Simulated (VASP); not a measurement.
# AlSi12N16 (a cell with a defect) in VASP: a series of runs, part 2 of 2

VASP 6.6.1.

## (5) Single point, PBE

Input file INCAR:

```
ALGO     = Normal         # electronic algorithm
EDIFF    = 1E-6           # SCF threshold, eV
ENCUT    = 520            # plane-wave cutoff, eV
GGA      = PE             # functional
GGA_COMPAT= False        
ISIF     = 2              # what is computed and relaxed
ISMEAR   = -1             # smearing method
LASPH    = True           # aspherical terms in the spheres
LCHARG   = False          # write CHGCAR
LREAL    = False          # projectors in reciprocal space
LWAVE    = False          # write WAVECAR
NBANDS   = 86             # bands
NELECT   = 130.0        
NELM     = 120            # most SCF steps
PREC     = Accurate       # precision mode
SIGMA    = 0.01           # smearing width, eV
```

Input file KPOINTS:

```
k-points
0
Gamma
  1 1 1
```

Input file POSCAR:

```
AlSi12N16
1.0
    7.6633883300      0.0000000000      0.0000000000
   -3.8316941700      6.6366889800      0.0000000000
    0.0000000000      0.0000000000      5.8522780000
Si N Al
12 16 1
Direct
    0.2282585682      0.8245715622      0.3711105317
    0.4081270170      0.2328643100      0.1227834700
    0.8244328746      0.5921154377      0.1224784605
    0.1752076359      0.4047137071      0.3710819958
    0.5953388736      0.7709607932      0.3710678133
    0.7670879973      0.1754811780      0.1223453500
    0.2358028916      0.8234467543      0.8713772654
    0.4085237932      0.2333243285      0.6190090423
    0.8244778904      0.5917803308      0.6193225954
    0.1759516045      0.4117046931      0.8713381353
    0.5903478089      0.7665905417      0.8712808927
    0.7668071245      0.1754082500      0.6195160244
    0.3330385304      0.6670844473      0.3713767528
    0.6664755013      0.3336021933      0.1229811708
    0.9657553906      0.6711956841      0.3709958755
    0.2941605894      0.9671269845      0.1188581609
    0.6713147514      0.7043115948      0.1189904171
    0.3288996199      0.2955383333      0.3709837434
    0.0326233729      0.3284185844      0.1188648249
    0.7052802232      0.0339967717      0.3710307337
    0.3342857653      0.6667475323      0.8711691413
    0.6665202437      0.3335590995      0.6187257338
    0.9687338307      0.6622085219      0.8708333746
    0.2939076853      0.9672806756      0.6236250226
    0.6712241353      0.7040390192      0.6233246268
    0.3350855230      0.3034802454      0.8708246601
    0.0325302756      0.3283310408      0.6235291625
    0.6907449739      0.0321145078      0.8708538795
    0.0038846467      0.0012137076     -0.1357324447
```

On the command line:

```bash
cat potpaw_PBE.64/Si/POTCAR potpaw_PBE.64/N/POTCAR potpaw_PBE.64/Al/POTCAR > POTCAR
mpirun -np 1 vasp_gam > vasp.out
```

Wall time 50 s (1 thread of Intel Xeon Platinum 8259CL at 2.50GHz (Skylake/Cascade Lake), shared host); peak memory 0.39 GiB.

The run converged. Its results:

```yaml
Free_energy: -234.0944 eV
Largest_force: 0.058 eV/Å
```

Forces in eV/Å, atoms in the order of the input:
```
Si  -0.005  0.002  0.006
Si  -0.010 -0.018 -0.021
Si  -0.010  0.015 -0.024
Si   0.004 -0.005  0.004
Si   0.011  0.004  0.005
Si   0.001  0.000 -0.013
Si  -0.014  0.028 -0.009
Si  -0.016 -0.029  0.025
Si  -0.015  0.022  0.028
Si  -0.013 -0.015 -0.008
Si   0.020 -0.019 -0.008
Si   0.008  0.001  0.016
N   -0.005 -0.003 -0.002
N    0.009 -0.001 -0.001
N    0.008 -0.003 -0.004
N    0.004  0.013  0.014
N    0.005  0.002  0.018
N   -0.010  0.007 -0.004
N   -0.004 -0.006  0.014
N   -0.005 -0.002 -0.004
N   -0.005 -0.002  0.004
N    0.010  0.000  0.000
N    0.002 -0.044  0.004
N    0.001  0.013 -0.016
N    0.008  0.009 -0.018
N    0.039  0.043  0.003
N    0.000 -0.012 -0.013
N   -0.017  0.007  0.004
Al  -0.005 -0.006 -0.001
```

Levels at points of the mesh, in eV from the Fermi level:
| k point | band 63 | band 64 | band 65 | band 66 | band 67 | band 68 |
| --- | --- | --- | --- | --- | --- | --- |
| (0.00, 0.00, 0.00) | -1.82 | -1.58 | -0.27 | 2.51 | 2.57 | 2.59 |

Caveat: the k points lie up to 1.07 Å⁻¹ apart; the cell carries a net charge on a neutralising background, which shifts energy and pressure; the cell is charged against a uniform background, so pressure and absolute levels hang on convention.

## (6) Single point, PBE

Input file INCAR:

```
PREC = Accurate ; ENCUT = 520
EDIFF = 1E-6 ; ISMEAR = -1
SIGMA = 0.01 ; LREAL = False
LASPH = True ; NELM = 120
ALGO = Normal ; ISIF = 2
LWAVE = False ; LCHARG = False
GGA = PE ; NELECT = 130.0
NBANDS = 86 ; GGA_COMPAT = False
```

Input file KPOINTS:

```
regular mesh
0
Gamma
  1 1 1
```

Input file POSCAR:

```
AlSi12N16
1.0
    7.6633883300      0.0000000000      0.0000000000
   -3.8316941700      6.6366889800      0.0000000000
    0.0000000000      0.0000000000      5.8522780000
Si N Al
12 16 1
Direct
    0.2327312345      0.8249548859      0.3695285836
    0.4040917372      0.2291769291      0.1209944230
    0.8244197766      0.5960934755      0.1209930560
    0.1752281653      0.4086405146      0.3695265331
    0.5915497658      0.7674536226      0.3695282418
    0.7710040407      0.1757688214      0.1209932269
    0.2328737073      0.8250012945      0.8726169536
    0.4110759666      0.2354365264      0.6208927532
    0.8236870411      0.5891591442      0.6208997590
    0.1751843849      0.4087330306      0.8726171245
    0.5914515457      0.7673159034      0.8726128526
    0.7647616734      0.1765038265      0.6209038600
    0.3331708395      0.6670210120      0.3688016871
    0.6665048316      0.3336835592      0.1208842095
    0.9671152956      0.6726946243      0.3731994618
    0.2948783336      0.9664780163      0.1210520074
    0.6709335896      0.7053187236      0.1210484191
    0.3274620082      0.2952481284      0.3731916016
    0.0336980203      0.3292658442      0.1210494443
    0.7049344740      0.0330761319      0.3731965570
    0.3331649714      0.6670181492      0.8734098073
    0.6665240022      0.3337067635      0.6209980114
    0.9671803970      0.6728483154      0.8687008717
    0.3072667854      0.9687630412      0.6210909666
    0.6607586904      0.6928745665      0.6210889161
    0.3273348266      0.2951845425      0.8687015552
    0.0314338668      0.3393143790      0.6210933589
    0.7049858129      0.0330107378      0.8687068523
   -0.0002214962      0.0004111990     -0.3765690898
```

Potentials or basis: VASP PAW PBE potentials, release 64 (Si, N, Al).

On the command line:

```bash
cat potpaw_PBE.64/Si/POTCAR potpaw_PBE.64/N/POTCAR potpaw_PBE.64/Al/POTCAR > POTCAR
mpirun -np 1 vasp_gam > vasp.out
```

It took 56 s on 1 thread of Intel Xeon Platinum 8259CL at 2.50GHz (Skylake/Cascade Lake), shared host; peak memory 0.39 GiB.

It converged, with:

```
Free energy   : -234.0957 eV
Largest force : 0.016 eV/Å
```

Forces on the atoms (eV/Å):
```
Si  -0.005  0.006  0.006
Si  -0.005 -0.002 -0.003
Si   0.001  0.006 -0.002
Si  -0.001 -0.005  0.003
Si   0.005  0.000  0.004
Si   0.003 -0.001 -0.001
Si  -0.006  0.004 -0.007
Si  -0.011 -0.010  0.005
Si   0.001  0.013  0.004
Si   0.002 -0.004 -0.004
Si   0.003  0.001 -0.005
Si   0.008 -0.005  0.003
N    0.000 -0.001  0.002
N   -0.001 -0.001  0.000
N    0.003 -0.002  0.001
N    0.000  0.001  0.000
N    0.002 -0.001  0.000
N   -0.001  0.005  0.002
N    0.000  0.000  0.000
N   -0.003 -0.002  0.004
N    0.001 -0.001 -0.002
N    0.000 -0.001 -0.001
N    0.000 -0.003  0.000
N   -0.007 -0.005 -0.002
N    0.000  0.011 -0.001
N    0.001  0.002 -0.001
N    0.008 -0.004 -0.002
N   -0.001  0.001 -0.003
Al   0.005  0.000  0.000
```

Levels at points of the mesh, in eV from the Fermi level:
```
           k point  band 62  band 63  band 64  band 65  band 66  band 67  band 68  band 69
(0.00, 0.00, 0.00)    -1.97    -1.78    -1.54    -0.25     2.57     2.57     2.63     3.09
```

Caveat: the k points lie up to 1.07 Å⁻¹ apart; the cell carries a net charge on a neutralising background, which shifts energy and pressure; the cell is charged against a uniform background, so pressure and absolute levels hang on convention.
